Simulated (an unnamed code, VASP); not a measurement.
**CdS: VASP beside the unnamed code**

File POSCAR:

```
CdS
1.0
   -0.0873000000      2.9100000000      2.9100000000
    2.8227000000      0.0000000000      2.8227000000
    2.9100000000      2.9100000000     -0.0873000000
Cd S
1 1
Direct
    0.0000000000      0.0000000000      0.0000000000
    0.7500000000      0.7500000000      0.7500000000
```

INCAR.step1

```
SYSTEM = CdS
  ALGO = Normal
  EDIFF = 1E-4
  ENCUT = 520
  GGA = PE
  ISMEAR = 0
  LASPH = .TRUE.
  LCHARG = .FALSE.
  LREAL = .FALSE.
  LWAVE = .TRUE.
  NBANDS = 16
  NELM = 100
  PREC = Accurate
  SIGMA = 0.05
```

The input INCAR.step2:

```
SYSTEM = CdS
  ALGO = Normal
  EDIFF = 1E-6
  ENCUT = 520
  ISIF = 2
  ISMEAR = 0
  ISTART = 1
  LASPH = .TRUE.
  LCHARG = .FALSE.
  LMIXTAU = .TRUE.
  LREAL = .FALSE.
  LWAVE = .FALSE.
  METAGGA = R2SCAN
  NBANDS = 16
  NELM = 100
  PREC = Accurate
  SIGMA = 0.05
```

KPOINTS

```
k-points
0
G
  8 8 8
  0 0 0
```

Input for the unnamed code:

```yaml
crystal:
  lattice:
    - [-0.0873, 2.91, 2.91]
    - [2.8227, 0.0, 2.8227]
    - [2.91, 2.91, -0.0873]
  atoms:
    - { symbol: Cd, position: [0.0, 0.0, 0.0] }
    - { symbol: S, position: [0.75, 0.75, 0.75] }
basis:
  ecutwfc: 500
kpoints:
  mp_grid: { grid: [8, 8, 8] }
hamiltonian:
  xc: r2scan
scf:
  occupations: { method: gaussian, width: 0.05 }
output:
  forces: true
  stress: true
  eigenvalues: true
```

Change from the starting cell: strain -0.0600 x Voigt [0, 0, 0, 0, 1, 0], atoms carried along.

Alike in both runs: task single point; functional r2SCAN; k mesh 8 × 8 × 8; occupations gaussian, width 0.05 eV; no spin polarisation.

|  | VASP | unnamed code |
| --- | --- | --- |
| version | VASP 6.6.1 | unnamed code |
| potentials or method | VASP PAW PBE potentials, release 64 (Cd, S) | scalar-relativistic, plane waves, PAW |
| plane-wave cutoff (eV) | 520 | 500 |
| valence electrons in the cell | 18 | 26 |

|  | VASP | unnamed code | unnamed code less VASP |
| --- | --- | --- | --- |
| gap on the k mesh at the Fermi level (eV) | 1.49 | 1.49 | +0.005 |
| least direct gap on the mesh (eV) | 1.49 | 1.49 | +0.005 |
| pressure (GPa) | 2.6 | 2.3 | -0.36 |
| traceless stress, the component that is largest in VASP (GPa) | 3.56 | 3.49 | -0.072 |
| rms of the force components (eV/Å) | 0.268 | 0.260 | -0.0082 |

VASP's potentials were made for PBE, not for r2SCAN. Atom by atom the forces differ by 0.008 eV/Å (rms over components). The functional is the same, so the differences come from potentials, cutoffs and numerics. VASP's potentials hold 18 valence electrons a cell and the unnamed code's 26, so a difference there can come from the potentials and not from the codes.

How long it took:

|  | VASP | unnamed code |
| --- | --- | --- |
| wall time | not given | 19 s |
| run on | 1 core | 1 thread |
| processor | Intel Xeon 8259CL | Arm Neoverse V1 |
| launch command | `mpirun -np 1 vasp_std > vasp.out` | `dft run input.yaml --threads 1 --pin off --max-ram 2560MiB --backend cpu --events-out ev --progress --plain --runs-dir out` |

Each run was timed once on a host shared with other jobs, which can slow it. A time includes anything else that the run computed. The unnamed code was a development build. These times show the scale of the cost.
